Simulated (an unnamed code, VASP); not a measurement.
**Two plane-wave programs on Si2Mo**

INCAR

```
SYSTEM = Si2Mo
  PREC = Accurate
  ENCUT = 520
  EDIFF = 1E-6
  ISMEAR = 0
  SIGMA = 0.15
  LREAL = .FALSE.
  LASPH = .TRUE.
  NELM = 100
  ALGO = Normal
  ISIF = 2
  LWAVE = .FALSE.
  LCHARG = .FALSE.
  GGA = PE
  NBANDS = 18
```

KPOINTS

```
Automatic mesh
0
G
  22 22 22
  0 0 0
```

POSCAR

```
Si2Mo
1.0
   -1.5135846340      1.5135846340      4.4452772920
    1.5135846340     -1.5135846340      4.4452772920
    1.5135846340      1.5135846340     -4.4452772920
Si Mo
2 1
Direct
    0.3350991396      0.3350991396      0.0000000000
    0.6649008604      0.6649008604      0.0000000000
    0.0000000000      0.0000000000      0.0000000000
```

Input for the unnamed code:

```yaml
crystal:
  lattice:
    - [-1.513584634, 1.513584634, 4.445277292]
    - [1.513584634, -1.513584634, 4.445277292]
    - [1.513584634, 1.513584634, -4.445277292]
  atoms:
    - { symbol: Si, position: [0.3350991396, 0.3350991396, 0.0] }
    - { symbol: Si, position: [0.6649008604, 0.6649008604, 0.0] }
    - { symbol: Mo, position: [0.0, 0.0, 0.0] }
basis:
  ecutwfc: 420
kpoints:
  mp_grid: { grid: [22, 22, 22] }
hamiltonian:
  xc: pbe
scf:
  occupations: { method: gaussian, width: 0.15 }
output:
  forces: true
  stress: true
  eigenvalues: true
```

Alike in both runs: task single point; functional PBE; k mesh 22 × 22 × 22; occupations gaussian, width 0.15 eV; no spin polarisation.

```csv
,VASP,unnamed code
version,VASP 6.6.1,unnamed code
potentials or method,"VASP PAW PBE potentials, release 64 (Si, Mo_sv)","scalar-relativistic, plane waves, PAW"
plane-wave cutoff (eV),520,420
valence electrons in the cell,22,22
```

VASP gave:

```
gap on the k mesh at the Fermi level (eV)                     : none
pressure (GPa)                                                : 2.8
traceless stress, the component that is largest in VASP (GPa) : -31.28
rms of the force components (eV/Å)                            : 0.138
```

**Question.** Estimate the unnamed code's values.

**Answer.** gap on the k mesh at the Fermi level (eV): none; pressure (GPa): 2.7; traceless stress, the component that is largest in VASP (GPa): -31.27; rms of the force components (eV/Å): 0.146.

Atom by atom the forces differ by 0.007 eV/Å (rms over components). A gap of «none» marks a metal or a gap that the smearing closes. With one functional, cell and mesh, what is left measures potentials, basis and numerics.

Cost of the runs:

|  | unnamed code | VASP |
| --- | --- | --- |
| wall time | 27 s | not given |
| run on | 1 thread | 1 core |
| processor | Arm Neoverse V2 | AMD EPYC 9R45 (Zen 5) |
| launch command | `dft run input.yaml --threads 1 --pin off --max-ram 2560MiB --backend cpu --events-out ev --progress --plain --runs-dir out` | `mpirun -np 1 vasp_std > vasp.out` |

Each run was timed once on a host shared with other jobs, which can slow it. A run may also have computed things that aren't shown. The unnamed code was a development build.
